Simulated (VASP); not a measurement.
# CoPtO2 (P1) in VASP: single point with r2SCAN+U

Aim: the single point of CoPtO2 with r2SCAN+U.

Program: VASP 6.6.1. These are calculated values, not measurements. Logs are shortened: lines on timing, memory, paths and dates and some standing lists are left out, and cuts for length are marked.

## Step 1: The cell of the first run

The typed cell holds 4 atoms: a = 2.843 Å, b = 2.854 Å, c = 6.221 Å, α = 103.29°, β = 103.31°, γ = 60.30°.

## Step 2: Single point, r2SCAN+U, collinear spin, ferrimagnetic start

POSCAR reads:

```
CoPtO2
1.0
    1.4251220000      2.4598010000     -0.0031300000
   -1.4364120000      2.4663190000     -0.0023070000
    0.0020390000     -1.6486150000      5.9990660000
Pt Co O
1 1 2
Direct
    0.8829160000      0.9763090000      0.9834750000
    0.5164760000      0.6051490000      0.5287060000
    0.0274840000      0.1181740000      0.3363050000
    0.9445070000      0.9421360000      0.6827600000
```

INCAR.step1 reads:

```
SYSTEM = CoPtO2
PREC = Accurate
ENCUT = 520
ISMEAR = -5
SIGMA = 0.0962
LREAL = .False.
LASPH = .True.
NELM = 150
ISPIN = 2
MAGMOM = -0.13 2.39 -0.19 -0.05
LMAXMIX = 4
LDAU = .True.
LDAUTYPE = 1
LDAUL = -1 2 -1
LDAUU = 0 5.36 0
LDAUJ = 0 0.83 0
GGA = PE
ALGO = Normal
EDIFF = 1E-4
LWAVE = .True.
LCHARG = .False.
```

INCAR.step2 reads:

```
SYSTEM = CoPtO2
PREC = Accurate
ENCUT = 520
EDIFF = 1E-7
ISMEAR = 0
SIGMA = 0.0962
LREAL = .False.
LASPH = .True.
NELM = 150
ALGO = Normal
ISIF = 2
LWAVE = .False.
LCHARG = .False.
ISPIN = 2
MAGMOM = -0.13 2.39 -0.19 -0.05
LORBIT = 11
LMAXMIX = 4
LDAU = .True.
LDAUTYPE = 1
LDAUL = -1 2 -1
LDAUU = 0 5.36 0
LDAUJ = 0 0.83 0
LDAUPRINT = 1
METAGGA = R2SCAN
LMIXTAU = .True.
ISTART = 1
```

KPOINTS reads:

```
Automatic mesh
0
Gamma
  7 7 3
  0.5 0 0
```

Potentials or basis: VASP PAW PBE potentials, release 64 (Pt, Co, O).

Started as:

```sh
cat potpaw_PBE.64/Pt/POTCAR potpaw_PBE.64/Co/POTCAR potpaw_PBE.64/O/POTCAR > POTCAR
cp INCAR.step1 INCAR
mpirun -np 1 vasp_std > vasp.out
cp INCAR.step2 INCAR
mpirun -np 1 vasp_std > vasp.out
```

OUTCAR:

```text
SYSTEM = CoPtO2
   PREC = Accurate
   ENCUT = 520
   EDIFF = 1E-7
   ISMEAR = 0
   LREAL = .False.
   LASPH = .True.
   NELM = 150
   ISIF = 2
   ISPIN = 2
   LORBIT = 11
   METAGGA = R2SCAN
   ISTART = 1

 ion  position               nearest neighbor table
   1  0.883  0.976  0.983-   4 1.89   3 2.12   2 2.93
   2  0.516  0.605  0.529-   4 1.80   3 1.87   4 1.88   3 1.88   4 2.00   3 2.38   1 2.93
   3  0.027  0.118  0.336-   2 1.87   2 1.88   1 2.12   2 2.38
   4  0.945  0.942  0.683-   2 1.80   2 1.88   1 1.89   2 2.00

  LATTYP: Found a triclinic cell.
 ALAT       =     2.8541223109
 B/A-ratio  =     1.0025994789
 C/A-ratio  =     2.1798200973
 COS(alpha) =     0.0006539969
 COS(beta)  =     0.2299270562
 COS(gamma) =     0.5052429989

  Lattice vectors:

 A1 = (   1.4364120000,  -2.4663190000,   0.0023070000)
 A2 = (   2.8615340000,  -0.0065180000,  -0.0008230000)
 A3 = (   0.0020390000,  -1.6486150000,   5.9990660000)

Analysis of symmetry for initial positions (statically):
=====================================================================
 Subroutine PRICEL returns:
 Original cell was already a primitive cell.

 Routine SETGRP: Setting up the symmetry group for a
 triclinic supercell.

 Subroutine GETGRP returns: Found  1 space group operations
 (whereof  1 operations were pure point group operations)
 out of a pool of  2 trial point group operations.

The static configuration has the point symmetry C_1 .

Analysis of symmetry for dynamics (positions and initial velocities):
=====================================================================
 Subroutine PRICEL returns:
 Original cell was already a primitive cell.

 Routine SETGRP: Setting up the symmetry group for a
 triclinic supercell.

 Subroutine GETGRP returns: Found  1 space group operations
 (whereof  1 operations were pure point group operations)
 out of a pool of  2 trial point group operations.

The dynamic configuration has the point symmetry C_1 .

Analysis of structural, dynamic, and magnetic symmetry:
=====================================================================
 Subroutine PRICEL returns:
 Original cell was already a primitive cell.

 Routine SETGRP: Setting up the symmetry group for a
 triclinic supercell.

 Subroutine GETGRP returns: Found  1 space group operations
 (whereof  1 operations were pure point group operations)
 out of a pool of  2 trial point group operations.

The overall configuration has the point symmetry C_1 .

 Subroutine INISYM returns: Found  1 space group operations
 (whereof  1 operations are pure point group operations),
 and found     1 'primitive' translations

----------------------------------------------------------------------------------------

                                     Primitive cell

  volume of cell :      42.2691

  direct lattice vectors                    reciprocal lattice vectors
     1.425122000  2.459801000 -0.003130000     0.349943349  0.203863247  0.055905115
    -1.436412000  2.466319000 -0.002307000    -0.348986180  0.202261171  0.055702402
     0.002039000 -1.648615000  5.999066000     0.000048376  0.000184147  0.166743204

  length of vectors
     2.842816116  2.854122311  6.221473173     0.408834872  0.407189996  0.166743313

  position of ions in fractional coordinates (direct lattice)
     0.882916000  0.976309000  0.983475000
     0.516476000  0.605149000  0.528706000
     0.027484000  0.118174000  0.336305000
     0.944507000  0.942136000  0.682760000

  ion indices of the primitive-cell ions
   primitive index   ion index
                 1           1
[... 75 lines left out ...]
   EDIFF  = 0.1E-06   stopping-criterion for ELM
   LREAL  =      F    real-space projection
   EDIFFG = 0.1E-05   stopping-criterion for IOM
   NSW    =      0    number of steps for IOM
   IBRION =     -1    ionic relax: 0-MD 1-quasi-New 2-CG
   NFREE  =      0    steps in history (QN), initial steepest desc. (CG)
   ISIF   =      2    stress and relaxation
   ISYM   =      2    0-nonsym 1-usesym 2-fastsym
   POTIM  = 0.5000    time-step for ionic-motion
   TEBEG  =    0.0;   TEEND  =   0.0 temperature during run
   PSTRESS=    0.0 pullay stress
   NELECT =      31.0000    total number of electrons
   NUPDOWN=      -1.0000    fix difference up-down
   EMIN   =  10.00;   EMAX   =-10.00  energy-range for DOS
   EFERMI =   0.00;   METHOD = LEGACY
   ISMEAR =     0;   SIGMA  =   0.10  broadening in eV -4-tet -1-fermi 0-gaus
   EFERMI_NEDOS =   21; number of points for ismear=-14 and -15
   IALGO  =     38    algorithm
   IMIX   =      4    mixing-type and parameters
     AMIX     =   0.40;   BMIX     =  1.00
     AMIX_MAG =   1.60;   BMIX_MAG =  1.00
  volume/ion in A,a.u.               =      10.57        71.31
  Fermi-wavevector in a.u.,A,eV,Ry     =   1.476344  2.789886 29.655144  2.179592
  Thomas-Fermi vector in A             =   2.590882
   LORBIT       =     11    0 simple, 1 ext, 2 COOP (PROOUT), +10 PAW based schemes
 LDA+U is selected, type is set to LDAUTYPE =  1
   angular momentum for each species LDAUL =    -1    2   -1
   U (eV)           for each species LDAUU =   0.0  5.4  0.0
   J (eV)           for each species LDAUJ =   0.0  0.8  0.0
   METAGGA = R2SCAN    functional components
   LHFCALC =     F    Hartree Fock is set to
   AEXX    =    0.0000 exact exchange contribution
   IVDW    =     0    specifies the selected vdW correction
   LEPSILON=     F    determine dielectric tensor
   LRPA    =     F    only Hartree local field effects (RPA)
 spin polarized calculation
 Gauss-broadening in eV      SIGMA  =   0.10
  energy-cutoff  :      520.00
  volume of cell :       42.27
 maximum number of plane-waves:      1151
 NGX is ok and might be reduce to    24
   NGX = 11   NGY = 11   NGZ = 23

atom =   2  type =  2  l = 2

 onsite density matrix

spin component  1

  0.9658  0.0027 -0.0071  0.0231 -0.0115
  0.0027  1.0069  0.0110 -0.0080 -0.0129
 -0.0071  0.0110  0.9616  0.0116 -0.0114
  0.0231 -0.0080  0.0116  0.9280  0.0038
 -0.0115 -0.0129 -0.0114  0.0038  0.9965

spin component  2

  0.8374  0.0649  0.0237  0.0935  0.3038
  0.0649  0.1312 -0.1042  0.0453 -0.0153
  0.0237 -0.1042  0.9618 -0.0568 -0.0043
  0.0935  0.0453 -0.0568  0.2553  0.0573
  0.3038 -0.0153 -0.0043  0.0573  0.2475

 occupancies and eigenvectors

  o =  0.0694  v =  0.0000  0.0000  0.0000  0.0000  0.0000 -0.2763  0.7211  0.0819 -0.1963  0.5987      0.0000  0.0000  0.0000  0.0000  0.0000  0.0000  0.0000  0.0000  0.0000  0.0000
  o =  0.1565  v =  0.0000  0.0000  0.0000  0.0000  0.0000  0.2636  0.6493  0.0653 -0.1024 -0.7030      0.0000  0.0000  0.0000  0.0000  0.0000  0.0000  0.0000  0.0000  0.0000  0.0000
  o =  0.2408  v =  0.0000  0.0000  0.0000  0.0000  0.0000  0.1693 -0.1949 -0.1093 -0.9598  0.0131      0.0000  0.0000  0.0000  0.0000  0.0000  0.0000  0.0000  0.0000  0.0000  0.0000
  o =  0.9108  v =  0.4218 -0.1009  0.3001 -0.8413  0.1185  0.0000  0.0000  0.0000  0.0000  0.0000      0.0000  0.0000  0.0000  0.0000  0.0000  0.0000  0.0000  0.0000  0.0000  0.0000
  o =  0.9621  v =  0.0654 -0.0819  0.8821  0.3911  0.2406  0.0000  0.0000  0.0000  0.0000  0.0000      0.0000  0.0000  0.0000  0.0000  0.0000  0.0000  0.0000  0.0000  0.0000  0.0000
  o =  0.9734  v =  0.8034  0.2360 -0.2752  0.3247  0.3432  0.0000  0.0000  0.0000  0.0000  0.0000      0.0000  0.0000  0.0000  0.0000  0.0000  0.0000  0.0000  0.0000  0.0000  0.0000
  o =  0.9783  v =  0.0000  0.0000  0.0000  0.0000  0.0000  0.3838  0.1426 -0.8845  0.1418  0.1728      0.0000  0.0000  0.0000  0.0000  0.0000  0.0000  0.0000  0.0000  0.0000  0.0000
  o =  0.9882  v =  0.0000  0.0000  0.0000  0.0000  0.0000 -0.8236 -0.0077 -0.4412 -0.0981 -0.3426      0.0000  0.0000  0.0000  0.0000  0.0000  0.0000  0.0000  0.0000  0.0000  0.0000
  o =  0.9918  v =  0.3989 -0.5780  0.0242  0.1810 -0.6881  0.0000  0.0000  0.0000  0.0000  0.0000      0.0000  0.0000  0.0000  0.0000  0.0000  0.0000  0.0000  0.0000  0.0000  0.0000
  o =  1.0208  v =  0.1153  0.7703  0.2356 -0.0323 -0.5803  0.0000  0.0000  0.0000  0.0000  0.0000      0.0000  0.0000  0.0000  0.0000  0.0000  0.0000  0.0000  0.0000  0.0000  0.0000

 number of electron      31.0000001 magnetization       2.0572728

 Free energy of the ion-electron system (eV)
  ---------------------------------------------------
  ext. energy  EPLUGINS =         0.00000000
  ---------------------------------------------------
  free energy    TOTEN  =       -77.44882818 eV

  energy without entropy =      -77.44271277  energy(sigma->0) =      -77.44577048

 E-fermi :   7.4792     XC(G=0): -13.3357

 val. band max:        7.4637518188   @ k =   0.5000   0.2857   0.3333
 cond. band min:       7.4964034066   @ k =  -0.2143   0.2857   0.3333
 fundamental gap:      0.0326515878
 Fermi energy:         7.4792481575

 spin component 1

 k-point     1 :       0.0714    0.0000   -0.0000
  band No.  band energies     occupation
      1     -14.1805      1.00000
      2     -11.7659      1.00000
      3      -1.8037      1.00000
      4      -0.4303      1.00000
      5      -0.1105      1.00000
      6       0.8928      1.00000
[... 1097 lines left out ...]
     19      13.3233      0.00000
     20      15.8035      0.00000

 [... further k-points ...]
[... 5 lines left out ...]
  --------------------------------------------------------------------------------------
  -------------------------------------------------------------------------------------
  Total        4.6445728      4.5151761      5.7230353      1.4373283     -0.8649203     -0.5977798
  in kB      176.0487178    171.1440404    216.9269523     54.4807477    -32.7840940    -22.6583542
  external PRESSURE =     188.0399035 kB  Pullay stress =       0.0000000 kB

 VOLUME and BASIS-vectors are now :
 -----------------------------------------------------------------------------
  energy-cutoff  :      520.00
  volume of cell :       42.27
      direct lattice vectors                 reciprocal lattice vectors
     1.425122000  2.459801000 -0.003130000     0.349943349  0.203863247  0.055905115
    -1.436412000  2.466319000 -0.002307000    -0.348986180  0.202261171  0.055702402
     0.002039000 -1.648615000  5.999066000     0.000048376  0.000184147  0.166743204

 POSITION                                       TOTAL-FORCE (eV/Angst)
 -----------------------------------------------------------------------------------
     -0.14211      2.95832      5.89492         0.426003      1.515465      4.699066
     -0.13212      1.89129      3.16873         1.458791     -1.314483     -2.802625
     -0.12989     -0.19538      2.01716        -0.411983      0.403045     -2.201792
     -0.00587      3.52130      4.09079        -1.472811     -0.604027      0.305351
 -----------------------------------------------------------------------------------
    total drift:                                0.001246      0.001123     -0.004793

  FREE ENERGIE OF THE ION-ELECTRON SYSTEM (eV)
  ---------------------------------------------------
  free  energy   TOTEN  =       -77.4488281830 eV

  energy  without entropy=      -77.4427127710  energy(sigma->0) =      -77.44577048

 total charge

# of ion       s       p       d       tot
------------------------------------------
    1        0.640   0.555   7.976   9.171
    2        0.435   0.664   7.255   8.354
    3        1.576   3.440   0.000   5.015
    4        1.578   3.567   0.000   5.145
--------------------------------------------------
tot          4.228   8.225  15.232  27.685

 magnetization (x)

# of ion       s       p       d       tot
------------------------------------------
    1        0.000   0.002  -0.186  -0.184
    2        0.032   0.037   2.424   2.492
    3        0.007  -0.173   0.000  -0.166
    4        0.009  -0.062   0.000  -0.053
--------------------------------------------------
tot          0.048  -0.196   2.237   2.089
```

Wall time 61 min (1 thread of AMD EPYC 7R43 (Zen 3), shared host); peak memory 0.29 GiB.

What came out:

```
Free energy                                           : -77.4488 eV
Pressure                                              : 18.8 GPa
Largest force                                         : 4.956 eV/Å
Net moment                                            : 2.06 μB per cell
Site moments                                          : Pt -0.18; Co +2.49; O -0.17, -0.05 μB
Valence electrons inside the program's atomic spheres : Pt 9.17; Co 8.35; O 5.01, 5.14
```

Forces on the atoms (eV/Å):
```
Pt   0.426  1.515  4.699
Co   1.459 -1.314 -2.803
O   -0.412  0.403 -2.202
O   -1.473 -0.604  0.305
```

Levels at points of the mesh, in eV from the Fermi level:
Spin up:
```tsv
k point	band 14	band 15	band 16	band 17	band 18	band 19	band 20
(0.50, 0.00, 0.00)	-0.96	-0.74	0.06	0.25	1.49	3.40	7.67
```
Spin down:
```tsv
k point	band 12	band 13	band 14	band 15	band 16	band 17
(0.50, 0.00, 0.00)	-1.05	-0.78	0.09	1.46	3.29	3.94
```

Eigenvalues of the final occupation matrices:
```tsv
site	spin	trace	eigenvalues
site 2 d	1	4.86	0.91 0.96 0.97 0.99 1.02
site 2 d	2	2.43	0.07 0.16 0.24 0.98 0.99
```

Caveat: the k points lie up to 0.37 Å⁻¹ apart; the PAW data sets were made with another functional, which shifts forces and pressure a little; spin-orbit coupling is left out, which moves the levels of the heavy elements; a cell with one magnetic atom can't hold antiferromagnetic order, which such compounds often take; tetrahedron occupations give inexact forces and stress in metals.
